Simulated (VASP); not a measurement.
# CsAs3 (Pm-3m) in VASP: further runs

The runs below take CsAs3 through single point, with PBE.

All numbers are computed with VASP 6.6.1; they aren't measurements. Logs are shortened: lines on timing, memory, paths and dates and some standing lists are left out, and cuts for length are marked.

## Step 1: The cell of the first run

It takes space group Pm-3m (No. 221, cubic). The conventional cell has a = 4.724 Å, b = 4.724 Å, c = 4.724 Å, α = 90.00°, β = 90.00°, γ = 90.00°. Within 4.4 Å of Cs (site symmetry m-3m) lie 12 As at 3.34 Å. As (site symmetry 4/mmm) has 4 Cs at 3.34 Å and 8 As at 3.34 Å within 4.4 Å.

## Step 2: Single point, PBE

INCAR reads:

```
SYSTEM = CsAs3
ALGO = Normal ; EDIFF = 1E-6
ENCUT = 500 ; GGA = PE
GGA_COMPAT = .False. ; ISIF = 2
ISMEAR = 0 ; LASPH = .True.
LCHARG = .False. ; LREAL = .False.
LWAVE = .False. ; NBANDS = 20
NELM = 120 ; PREC = Accurate
SIGMA = 0.1
```

KPOINTS reads:

```
k-points
0
Gamma
  4 4 4
  0 0 0
```

POSCAR reads:

```
CsAs3
1.0
    4.7238776514      0.0000000000      0.0000000000
    0.0000000000      4.7238776514      0.0000000000
    0.0000000000      0.0000000000      4.7238776514
Cs As
1 3
Direct
    0.0000000000      0.0000000000      0.0000000000
    0.0000000000      0.5000000000      0.5000000000
    0.5000000000      0.0000000000      0.5000000000
    0.5000000000      0.5000000000      0.0000000000
```

Potentials or basis: VASP PAW PBE potentials, release 64 (Cs_sv, As).

The run is started by

```
$ cat potpaw_PBE.64/Cs_sv/POTCAR potpaw_PBE.64/As/POTCAR > POTCAR
$ mpirun -np 1 vasp_std > vasp.out
```

OUTCAR:

```text
SYSTEM = CsAs3
   EDIFF = 1E-6
   ENCUT = 500
   GGA = PE
   ISIF = 2
   ISMEAR = 0
   LASPH = .True.
   LREAL = .False.
   NELM = 120
   PREC = Accurate

 ion  position               nearest neighbor table
   1  0.000  0.000  0.000-
   2  0.000  0.500  0.500-
   3  0.500  0.000  0.500-
   4  0.500  0.500  0.000-

  LATTYP: Found a simple cubic cell.
 ALAT       =     4.7238776514

  Lattice vectors:

 A1 = (   4.7238776514,   0.0000000000,   0.0000000000)
 A2 = (   0.0000000000,   4.7238776514,   0.0000000000)
 A3 = (   0.0000000000,   0.0000000000,   4.7238776514)

Analysis of symmetry for initial positions (statically):
=====================================================================
 Subroutine PRICEL returns:
 Original cell was already a primitive cell.

 Routine SETGRP: Setting up the symmetry group for a
 simple cubic supercell.

 Subroutine GETGRP returns: Found 48 space group operations
 (whereof 48 operations were pure point group operations)
 out of a pool of 48 trial point group operations.

The static configuration has the point symmetry O_h .

Analysis of symmetry for dynamics (positions and initial velocities):
=====================================================================
 Subroutine PRICEL returns:
 Original cell was already a primitive cell.

 Routine SETGRP: Setting up the symmetry group for a
 simple cubic supercell.

 Subroutine GETGRP returns: Found 48 space group operations
 (whereof 48 operations were pure point group operations)
 out of a pool of 48 trial point group operations.

The dynamic configuration has the point symmetry O_h .

 Subroutine INISYM returns: Found 48 space group operations
 (whereof 48 operations are pure point group operations),
 and found     1 'primitive' translations

----------------------------------------------------------------------------------------

                                     Primitive cell

  volume of cell :     105.4134

  direct lattice vectors                    reciprocal lattice vectors
     4.723877651  0.000000000  0.000000000     0.211690495  0.000000000  0.000000000
     0.000000000  4.723877651  0.000000000     0.000000000  0.211690495  0.000000000
     0.000000000  0.000000000  4.723877651     0.000000000  0.000000000  0.211690495

  length of vectors
     4.723877651  4.723877651  4.723877651     0.211690495  0.211690495  0.211690495

  position of ions in fractional coordinates (direct lattice)
     0.000000000  0.000000000  0.000000000
     0.000000000  0.500000000  0.500000000
     0.500000000  0.000000000  0.500000000
     0.500000000  0.500000000  0.000000000

  ion indices of the primitive-cell ions
   primitive index   ion index
                 1           1
                 2           2
                 3           3
                 4           4

----------------------------------------------------------------------------------------

 KPOINTS: k-points

Automatic generation of k-mesh.
 Grid dimensions read from file:
 generate k-points for:    4    4    4

 Generating k-lattice:

  Cartesian coordinates                     Fractional coordinates (reciprocal lattice)
     0.052922624  0.000000000  0.000000000     0.250000000  0.000000000  0.000000000
     0.000000000  0.052922624  0.000000000     0.000000000  0.250000000  0.000000000
     0.000000000  0.000000000  0.052922624     0.000000000  0.000000000  0.250000000

  Length of vectors
     0.052922624  0.052922624  0.052922624

  Shift w.r.t. Gamma in fractional coordinates (k-lattice)
     0.000000000  0.000000000  0.000000000

 Subroutine IBZKPT returns following result:
 ===========================================

 Found     10 irreducible k-points:

 Following reciprocal coordinates:
            Coordinates               Weight
  0.000000  0.000000  0.000000      1.000000
  0.250000  0.000000  0.000000      6.000000
  0.500000  0.000000  0.000000      3.000000
  0.250000  0.250000  0.000000     12.000000
  0.500000  0.250000  0.000000     12.000000
  0.500000  0.500000  0.000000      3.000000
  0.250000  0.250000  0.250000      8.000000
  0.500000  0.250000  0.250000     12.000000
  0.500000  0.500000  0.250000      6.000000
  0.500000  0.500000  0.500000      1.000000
   k-points           NKPTS =     10   k-points in BZ     NKDIM =     10   number of bands    NBANDS=     20
   number of dos      NEDOS =    301   number of ions     NIONS =      4
   total plane-waves  NPLWV =  46656
   dimension x,y,z NGX =    36 NGY =   36 NGZ =   36
   dimension x,y,z NGXF=    72 NGYF=   72 NGZF=   72
   ions per type =               1   3
   NGX,Y,Z   is equivalent  to a cutoff of  12.67, 12.67, 12.67 a.u.
   NGXF,Y,Z  is equivalent  to a cutoff of  25.34, 25.34, 25.34 a.u.
 SYSTEM =  CsAs3
   PREC   = accura    normal or accurate (medium, high low for compatibility)
   ISTART =      0    job   : 0-new  1-cont  2-samecut
   ICHARG =      2    charge: 1-file 2-atom 10-const
   ISPIN  =      1    spin polarized calculation?
   LNONCOLLINEAR =      F non collinear calculations
   LSORBIT =      F    spin-orbit coupling
   LASPH  =      T    aspherical Exc in radial PAW
   ENCUT  =  500.0 eV  36.75 Ry    6.06 a.u.   8.61  8.61  8.61*2*pi/ulx,y,z
   NELM   =    120;   NELMIN=  2; NELMDL= -5     # of ELM steps
   EDIFF  = 0.1E-05   stopping-criterion for ELM
   LREAL  =      F    real-space projection
   EDIFFG = 0.1E-04   stopping-criterion for IOM
   NSW    =      0    number of steps for IOM
   IBRION =     -1    ionic relax: 0-MD 1-quasi-New 2-CG
   NFREE  =      0    steps in history (QN), initial steepest desc. (CG)
   ISIF   =      2    stress and relaxation
   ISYM   =      2    0-nonsym 1-usesym 2-fastsym
   POTIM  = 0.5000    time-step for ionic-motion
   TEBEG  =    0.0;   TEEND  =   0.0 temperature during run
   PSTRESS=    0.0 pullay stress
   NELECT =      24.0000    total number of electrons
   NUPDOWN=      -1.0000    fix difference up-down
   EMIN   =  10.00;   EMAX   =-10.00  energy-range for DOS
   EFERMI =   0.00;   METHOD = LEGACY
   ISMEAR =     0;   SIGMA  =   0.10  broadening in eV -4-tet -1-fermi 0-gaus
   EFERMI_NEDOS =   21; number of points for ismear=-14 and -15
   IALGO  =     38    algorithm
   IMIX   =      4    mixing-type and parameters
     AMIX     =   0.40;   BMIX     =  1.00
     AMIX_MAG =   1.60;   BMIX_MAG =  1.00
  volume/ion in A,a.u.               =      26.35       177.84
  Fermi-wavevector in a.u.,A,eV,Ry     =   0.999647  1.889059 13.596218  0.999294
  Thomas-Fermi vector in A             =   2.131951
   LORBIT       =      0    0 simple, 1 ext, 2 COOP (PROOUT), +10 PAW based schemes
   GGA     = PE    functional components
   LHFCALC =     F    Hartree Fock is set to
   AEXX    =    0.0000 exact exchange contribution
   IVDW    =     0    specifies the selected vdW correction
   LEPSILON=     F    determine dielectric tensor
   LRPA    =     F    only Hartree local field effects (RPA)
 non-spin polarized calculation
 Gauss-broadening in eV      SIGMA  =   0.10
  energy-cutoff  :      500.00
  volume of cell :      105.41
 maximum number of plane-waves:      2721
 NGX is ok and might be reduce to    36

 number of electron      23.9999992 magnetization

 Free energy of the ion-electron system (eV)
  ---------------------------------------------------
  ext. energy  EPLUGINS =         0.00000000
  ---------------------------------------------------
  free energy    TOTEN  =       -12.47970138 eV

  energy without entropy =      -12.46063935  energy(sigma->0) =      -12.47017037

 E-fermi :   3.3378     XC(G=0):  -9.7428

 val. band max:        3.1581831756   @ k =   0.5000   0.0000   0.0000
 cond. band min:       3.3655275039   @ k =   0.5000   0.0000   0.0000
 fundamental gap:      0.2073443283
 Fermi energy:         3.3378069917

 k-point     1 :       0.0000    0.0000    0.0000
  band No.  band energies     occupation
      1     -17.1356      2.00000
      2      -8.0963      2.00000
      3      -5.4017      2.00000
      4      -5.4017      2.00000
      5      -4.4102      2.00000
      6      -4.4102      2.00000
[... 12 lines left out ...]
     19       7.9342      0.00000
     20       8.2316      0.00000

 k-point     2 :       0.2500    0.0000    0.0000
  band No.  band energies     occupation
      1     -17.1142      2.00000
      2      -8.0870      2.00000
      3      -6.1678      2.00000
      4      -5.3386      2.00000
      5      -4.3146      2.00000
      6      -4.3146      2.00000
[... 12 lines left out ...]
     19       9.0994      0.00000
     20       9.2292      0.00000

 k-point     3 :       0.5000    0.0000    0.0000
  band No.  band energies     occupation
      1     -17.0926      2.00000
      2      -8.0948      2.00000
      3      -6.5601      2.00000
      4      -5.2724      2.00000
      5      -4.2111      2.00000
      6      -4.2111      2.00000
[... 12 lines left out ...]
     19      10.7404      0.00000
     20      10.8944      0.00000

 k-point     4 :       0.2500    0.2500    0.0000
  band No.  band energies     occupation
      1     -17.0948      2.00000
      2      -7.9495      2.00000
      3      -6.4908      2.00000
      4      -5.6682      2.00000
      5      -4.2283      2.00000
      6      -3.7790      2.00000
[... 12 lines left out ...]
     19       9.9517      0.00000
     20      10.0153      0.00000

 k-point     5 :       0.5000    0.2500    0.0000
  band No.  band energies     occupation
      1     -17.0751      2.00000
      2      -7.7825      2.00000
      3      -6.8431      2.00000
      4      -5.7616      2.00000
      5      -4.1357      2.00000
      6      -3.8960      2.00000
[... 12 lines left out ...]
     19      10.5641      0.00000
     20      11.0419      0.00000

 k-point     6 :       0.5000    0.5000    0.0000
  band No.  band energies     occupation
      1     -17.0574      2.00000
      2      -7.0846      2.00000
      3      -7.0846      2.00000
      4      -6.6732      2.00000
      5      -4.0557      2.00000
      6      -3.5685      2.00000
[... 12 lines left out ...]
     19      11.6260      0.00000
     20      11.6260      0.00000

 k-point     7 :       0.2500    0.2500    0.2500
  band No.  band energies     occupation
      1     -17.0770      2.00000
      2      -7.7729      2.00000
      3      -6.2661      2.00000
      4      -6.2661      2.00000
      5      -4.1007      2.00000
      6      -4.1007      2.00000
[... 12 lines left out ...]
     19       9.2460      0.00000
     20      11.3791      0.00000

 k-point     8 :       0.5000    0.2500    0.2500
  band No.  band energies     occupation
      1     -17.0591      2.00000
      2      -7.4871      2.00000
      3      -6.8188      2.00000
      4      -5.9363      2.00000
      5      -4.5762      2.00000
      6      -3.9226      2.00000
[... 12 lines left out ...]
     19      10.6786      0.00000
     20      11.1609      0.00000

 k-point     9 :       0.5000    0.5000    0.2500
  band No.  band energies     occupation
      1     -17.0429      2.00000
      2      -6.8270      2.00000
      3      -6.8270      2.00000
      4      -6.5584      2.00000
      5      -4.5265      2.00000
      6      -4.1893      2.00000
[... 12 lines left out ...]
     19      11.2331      0.00000
     20      11.4753      0.00000

 k-point    10 :       0.5000    0.5000    0.5000
  band No.  band energies     occupation
      1     -17.0284      2.00000
      2      -6.4311      2.00000
      3      -6.4311      2.00000
      4      -6.4311      2.00000
      5      -4.8941      2.00000
      6      -4.8941      2.00000
[... 12 lines left out ...]
     19      10.0596      0.00000
     20      10.0596      0.00000

------------------------ aborting loop because EDIFF is reached ----------------------------------------

  FORCE on cell =-STRESS in cart. coord.  units (eV):
  Direction    XX          YY          ZZ          XY          YZ          ZX
  --------------------------------------------------------------------------------------
  -------------------------------------------------------------------------------------
  Total       -0.0351319     -0.0351319     -0.0351319      0.0000000      0.0000000     -0.0000000
  in kB       -0.5339693     -0.5339693     -0.5339693      0.0000000      0.0000000     -0.0000000
  external PRESSURE =      -0.5339693 kB  Pullay stress =       0.0000000 kB

 VOLUME and BASIS-vectors are now :
 -----------------------------------------------------------------------------
  energy-cutoff  :      500.00
  volume of cell :      105.41
      direct lattice vectors                 reciprocal lattice vectors
     4.723877651  0.000000000  0.000000000     0.211690495  0.000000000  0.000000000
     0.000000000  4.723877651  0.000000000     0.000000000  0.211690495  0.000000000
     0.000000000  0.000000000  4.723877651     0.000000000  0.000000000  0.211690495

 POSITION                                       TOTAL-FORCE (eV/Angst)
 -----------------------------------------------------------------------------------
      0.00000      0.00000      0.00000         0.000000      0.000000      0.000000
      0.00000      2.36194      2.36194         0.000000      0.000000      0.000000
      2.36194      0.00000      2.36194         0.000000      0.000000      0.000000
      2.36194      2.36194      0.00000         0.000000      0.000000      0.000000
 -----------------------------------------------------------------------------------
    total drift:                                0.000000      0.000000      0.000000

  FREE ENERGIE OF THE ION-ELECTRON SYSTEM (eV)
  ---------------------------------------------------
  free  energy   TOTEN  =       -12.4797013817 eV

  energy  without entropy=      -12.4606393539  energy(sigma->0) =      -12.47017037
```

It took 22 s on 1 thread of Intel Xeon (Emerald Rapids), shared host; peak memory 0.2 GiB.

What came out:

```
Free energy            : -12.4797 eV
Pressure               : -0.1 GPa
Band gap on the k mesh : zero (bands 12 and 13 overlap by 3.11 eV)
```

Levels at points of the mesh, in eV from the Fermi level:
```tsv
k point	band 8	band 9	band 10	band 11	band 12	band 13	band 14	band 15	band 16	band 17
(0.00, 0.00, 0.00)	-1.95	-1.95	-1.95	0.50	0.50	0.50	3.10	3.10	3.10	3.88
(0.50, 0.00, 0.00)	-2.33	-2.33	-1.11	-0.63	-0.18	0.03	0.03	1.85	1.85	5.75
(0.50, 0.50, 0.00)	-3.12	-2.10	-1.06	-1.06	-0.62	0.39	0.39	2.49	2.84	6.55
(0.50, 0.50, 0.50)	-4.32	-1.10	-1.10	-1.10	2.76	2.76	2.76	2.98	2.98	6.07
```

Caveat: spin-orbit coupling is left out, which moves the levels of the heavy elements.

## Step 3: Single point, PBE

INCAR reads:

```
ALGO = Normal
EDIFF = 1E-6
ENCUT = 500
GGA = PE
GGA_COMPAT = False
ISIF = 2
ISMEAR = 0
LASPH = True
LCHARG = True
LELF = True
LREAL = False
LVHAR = True
LWAVE = False
NBANDS = 34
NELM = 120
PREC = Accurate
SIGMA = 0.1
```

KPOINTS reads:

```
k-points
0
Gamma
  6 6 4
```

POSCAR reads:

```
CsAs3
1.0
    0.0000000000      4.7133781124      0.0000000000
    0.0000000000      0.0000000000      4.7133781124
    9.4267562248      0.0000000000      0.0000000000
Cs As
2 6
Direct
    0.0000000000      0.0000000000      0.5000000000
    0.0000000000      0.0000000000      0.0000000000
    0.5000000000      0.5000000000      0.0000000000
    0.5000000000      0.5000000000      0.5000000000
    0.0000000000      0.5000000000      0.2500000000
    0.0000000000      0.5000000000      0.7500000000
    0.5000000000      0.0000000000      0.2500000000
    0.5000000000      0.0000000000      0.7500000000
```

Potentials or basis: VASP PAW PBE potentials, release 64 (Cs_sv, As).

The run is started by

```
$ cat potpaw_PBE.64/Cs_sv/POTCAR potpaw_PBE.64/As/POTCAR > POTCAR
$ mpirun -np 1 vasp_std > vasp.out
```

OUTCAR:

```text
EDIFF = 1E-6
   ENCUT = 500
   GGA = PE
   ISIF = 2
   ISMEAR = 0
   LASPH = True
   LREAL = False
   NELM = 120
   PREC = Accurate

 ion  position               nearest neighbor table
   1  0.000  0.000  0.500-
   2  0.000  0.000  0.000-
   3  0.500  0.500  0.000-
   4  0.500  0.500  0.500-
   5  0.000  0.500  0.250-
   6  0.000  0.500  0.750-
[... 1114 lines left out ...]
  -------------------------------------------------------------------------------------
  Total        0.1034118      0.4343575      0.4343575      0.0000000      0.0000000      0.0000000
  in kB        0.7911409      3.3230058      3.3230058      0.0000000      0.0000000      0.0000000
  external PRESSURE =       2.4790508 kB  Pullay stress =       0.0000000 kB

 VOLUME and BASIS-vectors are now :
 -----------------------------------------------------------------------------
  energy-cutoff  :      500.00
  volume of cell :      209.42
      direct lattice vectors                 reciprocal lattice vectors
     0.000000000  4.713378112  0.000000000     0.000000000  0.212162058  0.000000000
     0.000000000  0.000000000  4.713378112     0.000000000  0.000000000  0.212162058
     9.426756225  0.000000000  0.000000000     0.106081029  0.000000000  0.000000000

 POSITION                                       TOTAL-FORCE (eV/Angst)
 -----------------------------------------------------------------------------------
      4.71338      0.00000      0.00000        -0.000000     -0.000000     -0.000000
      0.00000      0.00000      0.00000        -0.000000     -0.000000     -0.000000
      0.00000      2.35669      2.35669         0.000000      0.000000      0.000000
      4.71338      2.35669      2.35669         0.000000      0.000000      0.000000
      2.35669      0.00000      2.35669        -0.000000      0.000000      0.000000
      7.07007      0.00000      2.35669        -0.000000      0.000000      0.000000
      2.35669      2.35669      0.00000        -0.000000      0.000000      0.000000
      7.07007      2.35669      0.00000        -0.000000      0.000000      0.000000
 -----------------------------------------------------------------------------------
    total drift:                                0.000000      0.000000     -0.000000

  FREE ENERGIE OF THE ION-ELECTRON SYSTEM (eV)
  ---------------------------------------------------
  free  energy   TOTEN  =       -24.9150273101 eV

  energy  without entropy=      -24.8622786006  energy(sigma->0) =      -24.88865296
```

Run time: 5 min. Hardware: 1 thread of Intel Xeon (Emerald Rapids), shared host; peak memory 0.37 GiB.

What came out:

* Free energy: -24.9150 eV
* Pressure: 0.2 GPa
* Band gap on the k mesh: zero (bands 24 and 25 overlap by 1.43 eV)

Levels at points of the mesh, in eV from the Fermi level:
```csv
k point,band 22,band 23,band 24,band 25,band 26,band 27
"(0.00, 0.00, 0.00)",-0.31,-0.09,-0.09,0.38,0.38,0.38
"(0.50, 0.00, 0.00)",-0.76,-0.74,-0.30,-0.09,-0.09,0.28
"(0.50, 0.50, 0.00)",-1.19,-0.76,0.28,0.28,2.39,2.67
"(0.00, 0.00, 0.50)",-0.60,-0.03,-0.03,-0.03,-0.03,1.60
"(0.50, 0.00, 0.50)",-0.70,-0.45,-0.45,-0.08,-0.08,0.66
"(0.50, 0.50, 0.50)",-1.22,1.26,1.26,1.37,1.37,1.37
```

Caveat: spin-orbit coupling is left out, which moves the levels of the heavy elements.

The gap in the log of VASP goes by the Fermi energy; the results here count the filled bands.